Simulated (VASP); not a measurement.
# AlNi3 in VASP: single point with PBEsol

Aim: the single point of AlNi3 with PBEsol.

Program: VASP 6.6.1. These are calculated values, not measurements. Logs are shortened: lines on timing, memory, paths and dates and some standing lists are left out, and cuts for length are marked.

### Step 1. The cell of the first run

The typed cell holds 16 atoms: a = 6.135 Å, b = 6.102 Å, c = 6.102 Å, α = 108.57°, β = 109.82°, γ = 109.81°.

### Step 2. Single point, PBEsol, collinear spin, ferromagnetic start

Input file INCAR:

```
PREC     = Accurate       # precision mode
ENCUT    = 520            # plane-wave cutoff, eV
EDIFF    = 1E-7           # SCF threshold, eV
ISMEAR   = 0              # smearing method
SIGMA    = 0.1            # smearing width, eV
LREAL    = Auto         
LASPH    = T              # aspherical terms in the spheres
NELM     = 150            # most SCF steps
ALGO     = Normal         # electronic algorithm
ISIF     = 2              # what is computed and relaxed
LWAVE    = F              # write WAVECAR
LCHARG   = F              # write CHGCAR
ISPIN    = 2              # spin polarisation
MAGMOM   = 0.28 0.28 0.28 0.28 0.28 0.28 0.28 0.28 0.28 0.28 0.28 0.28 0 0 0 0 # initial moments
LORBIT   = 11             # projections on sites
LMAXMIX  = 4              # l up to which the mixer works
GGA      = PS             # functional
NBANDS   = 84             # bands
ISYM     = 0
```

Input file KPOINTS:

```
Automatic mesh
0
Gamma
  3 3 3
```

Input file POSCAR:

```
AlNi3
1.0
   -3.5622119628      3.5315994041      3.5320068890
    3.5622138034     -3.5033684730      3.5037777985
    3.5622172849      3.5033737951     -3.5037759579
Ni Al
12 4
Direct
    0.5014232767      1.0076140366      0.4953370975
    0.5014200608      0.5076087281      0.9953305707
    0.5014168033      0.2520201381      0.2509232972
    0.0014191340      0.7473957879      0.2668623656
    1.0014176350      0.2360775908      0.7555504863
    0.5014194112      0.7520186333      0.7509178084
    0.7563223694      0.5059971081      0.7518460135
    0.2454421304      0.5037596012      0.2432052369
    0.7392061821      0.9963156536      0.2444139215
    0.2636539033      0.2585288507      0.5066432940
    0.2465543741      0.7511100905     -0.0030311222
    0.7573748053      0.2597361996     -0.0008365907
    0.0014232103      0.4731542458      0.4974481755
    0.0014223251      0.0055005317      0.0297859840
    0.2825150424      1.0224233696      0.7616151321
    0.7202991528      0.7413238022      0.4804900207
```

Potentials or basis: VASP PAW PBE potentials, release 64 (Ni, Al).

Started as:

```bash
$ cat potpaw_PBE.64/Ni/POTCAR potpaw_PBE.64/Al/POTCAR > POTCAR
$ mpirun -np 1 vasp_std > vasp.out
```

OUTCAR:

```text
PREC = Accurate
   ENCUT = 520
   EDIFF = 1E-7
   ISMEAR = 0
   LREAL = Auto
   LASPH = T
   NELM = 150
   ISIF = 2
   ISPIN = 2
   LORBIT = 11
   GGA = PS
   ISYM = 0

 ion  position               nearest neighbor table
   1  0.501  0.008  0.495-   3 2.42  16 2.43  15 2.43  10 2.45   9 2.45  11 2.50   7 2.50   5 2.50
                             4 2.50  12 2.52   8 2.52   6 2.53
   2  0.501  0.508  0.995-   6 2.42  16 2.43  15 2.43  10 2.45   9 2.45  11 2.50   7 2.50   4 2.50
                             5 2.50  12 2.52   8 2.52   3 2.53
   3  0.501  0.252  0.251-   1 2.42  15 2.45  16 2.45   9 2.47  10 2.47  14 2.50  13 2.50   7 2.51
                            11 2.51   2 2.53   8 2.54  12 2.54
   4  0.001  0.747  0.267-   8 2.45  12 2.45  14 2.45  15 2.49  16 2.49   2 2.50   1 2.50  13 2.51
                             9 2.56  10 2.56   7 2.58  11 2.58
   5  0.001  0.236  0.756-   8 2.45  12 2.45  13 2.45  15 2.49  16 2.49   1 2.50   2 2.50  14 2.51
                             9 2.56  10 2.56   7 2.58  11 2.58
   6  0.501  0.752  0.751-   2 2.42  15 2.45  16 2.45   9 2.47  10 2.47  13 2.50  14 2.50   7 2.51
                            11 2.51   1 2.53   8 2.54  12 2.54
   7  0.756  0.506  0.752-  12 2.45  11 2.45  10 2.46   1 2.50   2 2.50   3 2.51   6 2.51  13 2.51
                            14 2.51  16 2.52   5 2.58   4 2.58
   8  0.245  0.504  0.243-  16 2.37  12 2.44  11 2.45   5 2.45   4 2.45  14 2.50  13 2.50  10 2.52
                             2 2.52   1 2.52   6 2.54   3 2.54
   9  0.739  0.996  0.244-  13 2.39  14 2.39  16 2.43   1 2.45   2 2.45  11 2.46   3 2.47   6 2.47
                            12 2.52   4 2.56   5 2.56  10 2.62
  10  0.264  0.259  0.507-  13 2.39  14 2.39  15 2.44   1 2.45   2 2.45   7 2.46   3 2.47   6 2.47
                             8 2.52   4 2.56   5 2.56   9 2.62
  11  0.247  0.751  0.997-   8 2.45   7 2.45   9 2.46   2 2.50   1 2.50   3 2.51   6 2.51  13 2.51
                            14 2.51  15 2.52   4 2.58   5 2.58
  12  0.757  0.260  0.999-  15 2.37   8 2.44   7 2.45   5 2.45   4 2.45  14 2.50  13 2.50   9 2.52
                             1 2.52   2 2.52   6 2.54   3 2.54
  13  0.001  0.473  0.497-  10 2.39   9 2.39   5 2.45  12 2.50   8 2.50   6 2.50   3 2.50   4 2.51
                            11 2.51   7 2.51  16 2.75  15 2.75  14 3.33
  14  0.001  0.006  0.030-  10 2.39   9 2.39   4 2.45  12 2.50   8 2.50   3 2.50   6 2.50   5 2.51
                            11 2.51   7 2.51  15 2.75  16 2.75  13 3.33
  15  0.283  0.022  0.762-  12 2.37   2 2.43   1 2.43  10 2.44   3 2.45   6 2.45   5 2.49   4 2.49
                            11 2.52  14 2.75  13 2.75  16 2.81
  16  0.720  0.741  0.480-   8 2.37   2 2.43   1 2.43   9 2.43   3 2.45   6 2.45   4 2.49   5 2.49
                             7 2.52  13 2.75  14 2.75  15 2.81

IMPORTANT INFORMATION: All symmetrisations will be switched off!
NOSYMM: (Re-)initialisation of all symmetry stuff for point group C_1.

----------------------------------------------------------------------------------------

                                     Primitive cell

  volume of cell :     176.3146

  direct lattice vectors                    reciprocal lattice vectors
    -3.562211963  3.531599404  3.532006889    -0.000000142  0.141578870  0.141562475
     3.562213803 -3.503368473  3.503777798     0.140362048 -0.000570477  0.142132810
     3.562217285  3.503373795 -3.503775958     0.140361979  0.142149135 -0.000570407

  length of vectors
     6.134869280  6.102410729  6.102414759     0.200211166  0.199758769  0.199770336

  position of ions in fractional coordinates (direct lattice)
     0.501423277  0.007614037  0.495337097
     0.501420061  0.507608728  0.995330571
     0.501416803  0.252020138  0.250923297
     0.001419134  0.747395788  0.266862366
     0.001417635  0.236077591  0.755550486
     0.501419411  0.752018633  0.750917808
[... 8 lines left out ...]
     0.282515042  0.022423370  0.761615132
     0.720299153  0.741323802  0.480490021

  ion indices of the primitive-cell ions
   primitive index   ion index
                 1           1
                 2           2
                 3           3
                 4           4
                 5           5
                 6           6
[... 8 lines left out ...]
                15          15
                16          16

----------------------------------------------------------------------------------------

 KPOINTS: Automatic mesh

Automatic generation of k-mesh.
 Grid dimensions read from file:
 generate k-points for:    3    3    3

 Generating k-lattice:

  Cartesian coordinates                     Fractional coordinates (reciprocal lattice)
    -0.000000047  0.047192957  0.047187492     0.333333333  0.000000000 -0.000000000
     0.046787349 -0.000190159  0.047377603     0.000000000  0.333333333 -0.000000000
[... 43 lines left out ...]
   LSORBIT =      F    spin-orbit coupling
   LASPH  =      T    aspherical Exc in radial PAW
   ENCUT  =  520.0 eV  38.22 Ry    6.18 a.u.  11.41 11.35 11.35*2*pi/ulx,y,z
   NELM   =    150;   NELMIN=  2; NELMDL= -5     # of ELM steps
   EDIFF  = 0.1E-06   stopping-criterion for ELM
   LREAL  =      T    real-space projection
   EDIFFG = 0.1E-05   stopping-criterion for IOM
   NSW    =      0    number of steps for IOM
   IBRION =     -1    ionic relax: 0-MD 1-quasi-New 2-CG
   NFREE  =      0    steps in history (QN), initial steepest desc. (CG)
   ISIF   =      2    stress and relaxation
   ISYM   =      0    0-nonsym 1-usesym 2-fastsym
   POTIM  = 0.5000    time-step for ionic-motion
   TEBEG  =    0.0;   TEEND  =   0.0 temperature during run
   PSTRESS=    0.0 pullay stress
   NELECT =     132.0000    total number of electrons
   NUPDOWN=      -1.0000    fix difference up-down
   EMIN   =  10.00;   EMAX   =-10.00  energy-range for DOS
   EFERMI =   0.00;   METHOD = LEGACY
   ISMEAR =     0;   SIGMA  =   0.10  broadening in eV -4-tet -1-fermi 0-gaus
   EFERMI_NEDOS =   21; number of points for ismear=-14 and -15
   IALGO  =     38    algorithm
   IMIX   =      4    mixing-type and parameters
     AMIX     =   0.40;   BMIX     =  1.00
     AMIX_MAG =   1.60;   BMIX_MAG =  1.00
  volume/ion in A,a.u.               =      11.02        74.36
  Fermi-wavevector in a.u.,A,eV,Ry     =   1.486518  2.809111 30.065267  2.209735
  Thomas-Fermi vector in A             =   2.599794
   LORBIT       =     11    0 simple, 1 ext, 2 COOP (PROOUT), +10 PAW based schemes
   GGA     = PS    functional components
   LHFCALC =     F    Hartree Fock is set to
   AEXX    =    0.0000 exact exchange contribution
   IVDW    =     0    specifies the selected vdW correction
   LEPSILON=     F    determine dielectric tensor
   LRPA    =     F    only Hartree local field effects (RPA)
 spin polarized calculation
 Gauss-broadening in eV      SIGMA  =   0.10
  energy-cutoff  :      520.00
  volume of cell :      176.31
 maximum number of plane-waves:      4773
 NGX is ok and might be reduce to    48

 number of electron     132.0000015 magnetization       0.0014838

 Free energy of the ion-electron system (eV)
  ---------------------------------------------------
  ext. energy  EPLUGINS =         0.00000000
  ---------------------------------------------------
  free energy    TOTEN  =       -95.69901797 eV

  energy without entropy =      -95.63102945  energy(sigma->0) =      -95.66502371

 E-fermi :   9.7695     XC(G=0): -12.9528

 val. band max:        9.7359814607   @ k =   0.0000   0.3333   0.0000
 cond. band min:       9.7727016577   @ k =  -0.3333   0.3333   0.3333
 fundamental gap:      0.0367201970
 Fermi energy:         9.7695135835

 spin component 1

 k-point     1 :       0.0000    0.0000    0.0000
  band No.  band energies     occupation
      1      -0.5362      1.00000
      2       3.9012      1.00000
      3       3.9085      1.00000
      4       3.9746      1.00000
      5       4.2353      1.00000
      6       4.7658      1.00000
[... 1123 lines left out ...]
     77      13.9121      0.00000
     78      14.2234      0.00000
 Fermi energy:         9.7695135835

 spin component 2

 k-point     1 :       0.0000    0.0000    0.0000
  band No.  band energies     occupation
      1      -0.5362      1.00000
      2       3.9012      1.00000
      3       3.9085      1.00000
      4       3.9746      1.00000
      5       4.2353      1.00000
      6       4.7659      1.00000
[... 1123 lines left out ...]
     77      13.9122      0.00000
     78      14.2234      0.00000
 [bands above 78 left out]

------------------------ aborting loop because EDIFF is reached ----------------------------------------

  FORCE on cell =-STRESS in cart. coord.  units (eV):
  Direction    XX          YY          ZZ          XY          YZ          ZX
  --------------------------------------------------------------------------------------
  -------------------------------------------------------------------------------------
  Total        0.1806029      0.0411253      0.0348792     -0.0004801      0.0412572      0.0009245
  in kB        1.6411453      0.3737074      0.3169484     -0.0043631      0.3749056      0.0084007
  external PRESSURE =       0.7772670 kB  Pullay stress =       0.0000000 kB

 VOLUME and BASIS-vectors are now :
 -----------------------------------------------------------------------------
  energy-cutoff  :      520.00
  volume of cell :      176.31
      direct lattice vectors                 reciprocal lattice vectors
    -3.562211963  3.531599404  3.532006889    -0.000000142  0.141578870  0.141562475
     3.562213803 -3.503368473  3.503777798     0.140362048 -0.000570477  0.142132810
     3.562217285  3.503373795 -3.503775958     0.140361979  0.142149135 -0.000570407

 POSITION                                       TOTAL-FORCE (eV/Angst)
 -----------------------------------------------------------------------------------
      0.00545      3.47950      0.06216         0.000314     -0.007753      0.007901
      3.56763      3.47949      0.06215         0.000248     -0.007815      0.007992
      0.00544      1.76696      1.77485         0.000357     -0.001391      0.001774
      3.60795     -1.67847      1.68870         0.006118      0.002343     -0.002495
      3.52734      1.82492     -1.81511        -0.005726      0.002325     -0.002200
      3.56762      1.76696      1.77488         0.000311     -0.001376      0.001559
[... 8 lines left out ...]
      1.78654      3.58740     -1.59212        -0.001880      0.002466      0.007892
      1.78651      1.63001      3.45801        -0.002493     -0.007762     -0.003993
 -----------------------------------------------------------------------------------
    total drift:                               -0.008261      0.001895     -0.004611

  FREE ENERGIE OF THE ION-ELECTRON SYSTEM (eV)
  ---------------------------------------------------
  free  energy   TOTEN  =       -95.6990179666 eV

  energy  without entropy=      -95.6310294527  energy(sigma->0) =      -95.66502371

 total charge

# of ion       s       p       d       tot
------------------------------------------
    1        0.508   0.526   8.395   9.429
    2        0.508   0.526   8.395   9.429
    3        0.503   0.540   8.419   9.462
    4        0.498   0.528   8.402   9.429
    5        0.498   0.528   8.402   9.429
    6        0.503   0.540   8.419   9.462
[... 8 lines left out ...]
   15        0.410   0.427   0.000   0.836
   16        0.410   0.427   0.000   0.836
--------------------------------------------------
tot          7.676   8.079 100.888 116.644

 magnetization (x)

# of ion       s       p       d       tot
------------------------------------------
    1        0.000   0.000   0.000   0.000
    2        0.000  -0.000   0.000   0.000
    3       -0.000  -0.000   0.000   0.000
    4       -0.000  -0.000   0.000   0.000
    5       -0.000  -0.000   0.000   0.000
    6       -0.000  -0.000   0.000   0.000
[... 8 lines left out ...]
   15       -0.000  -0.000   0.000  -0.000
   16       -0.000  -0.000   0.000  -0.000
--------------------------------------------------
tot         -0.000  -0.000   0.001   0.001
```

It took 21 min on 1 thread of Intel Xeon Platinum 8559C (Emerald Rapids), shared host; peak memory 0.56 GiB.

What came out:

```yaml
Free_energy: -95.6990 eV
Pressure: 0.1 GPa
Largest_force: 0.013 eV/Å
Band_gap_on_the_k_mesh: zero (filled and empty bands overlap)
Net_moment: 0.00 μB per cell
Valence_electrons_inside_the_program's_atomic_spheres: Ni 9.43, 9.46, 9.40, 9.48 (each value once); Al 0.82, 0.84 (each value once)
```

Forces in eV/Å, atoms in the order of the input:
```
Ni   0.000 -0.008  0.008
Ni   0.000 -0.008  0.008
Ni   0.000 -0.001  0.002
Ni   0.006  0.002 -0.002
Ni  -0.006  0.002 -0.002
Ni   0.000 -0.001  0.002
Ni   0.001  0.002 -0.001
Ni   0.001 -0.009 -0.008
Ni   0.000 -0.006 -0.009
Ni   0.001  0.009  0.006
Ni   0.000  0.001 -0.002
Ni   0.001  0.008  0.009
Al  -0.009  0.007 -0.006
Al   0.008  0.006 -0.006
Al  -0.002  0.002  0.008
Al  -0.002 -0.008 -0.004
```

Levels at points of the mesh, in eV from the Fermi level:
Spin up:
| k point | band 63 | band 64 | band 65 | band 66 | band 67 | band 68 | band 69 | band 70 |
| --- | --- | --- | --- | --- | --- | --- | --- | --- |
| (0.00, 0.00, 0.00) | 0.04 | 0.13 | 0.17 | 0.26 | 0.30 | 0.46 | 0.63 | 0.65 |
Spin down:
```
           k point  band 62  band 63  band 64  band 65  band 66  band 67  band 68  band 69  band 70  band 71
(0.00, 0.00, 0.00)    -0.08     0.04     0.13     0.17     0.26     0.30     0.46     0.63     0.65     0.71
```

Caveat: the k points lie up to 0.42 Å⁻¹ apart; the PAW data sets were made with another functional, which shifts forces and pressure a little.

The gap in the log of VASP goes by the Fermi energy; the results here count the filled bands.